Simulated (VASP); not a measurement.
Wanted: the native input for a VASP 6.6.1 run.

```yaml
Task: single point
Functional: revPBE
Potentials_or_basis: VASP PAW PBE potentials, release 64 (Hf_pv)
Cutoff: 500 eV
k_mesh: 16 × 16 × 16
Occupations: methfessel-paxton, width 0.1 eV
Spin: no spin polarisation
Dipole_correction: no
Further_INCAR_settings: ALGO = Normal; EDIFF = 1e-06; NBANDS = 11
```

The structure of Hf lies in POSCAR:

```
Hf
1.0
   -1.8269597000      1.8269597000      1.8269597000
    1.8269597000     -1.8269597000      1.8269597000
    1.8269597000      1.8269597000     -1.8269597000
Hf
1
Direct
    0.0000000000      0.0000000000      0.0000000000
```

This isn't the form of Hf at room conditions, which is hcp.

These files were run (other wordings do the same):

INCAR

```
SYSTEM = Hf
PREC = Accurate
ENCUT = 500
EDIFF = 1E-6
ISMEAR = 1
SIGMA = 0.1
LREAL = .False.
LASPH = .True.
NELM = 120
ALGO = Normal
ISIF = 2
LWAVE = .False.
LCHARG = .False.
GGA = RE
NBANDS = 11
GGA_COMPAT = .False.
```

KPOINTS

```
regular mesh
0
Gamma
  16 16 16
  0 0 0
```

Potentials or basis: VASP PAW PBE potentials, release 64 (Hf_pv).

Launch:

```sh
$ cat potpaw_PBE.64/Hf_pv/POTCAR > POTCAR
$ mpirun -np 1 vasp_std > vasp.out
```

It gave:

| Quantity | Value |
| --- | --- |
| Pressure | -6.5 GPa |
| Band gap on the k mesh | zero (bands 5 and 6 overlap by 2.13 eV) |

Caveat: the cell stands under tension; the PAW data sets were made with another functional, which shifts forces and pressure a little; spin-orbit coupling is left out, which moves the levels of the heavy elements.

Run time: 35 s on 1 thread of Intel Xeon 8259CL (shared host), peak memory 0.16 GiB.
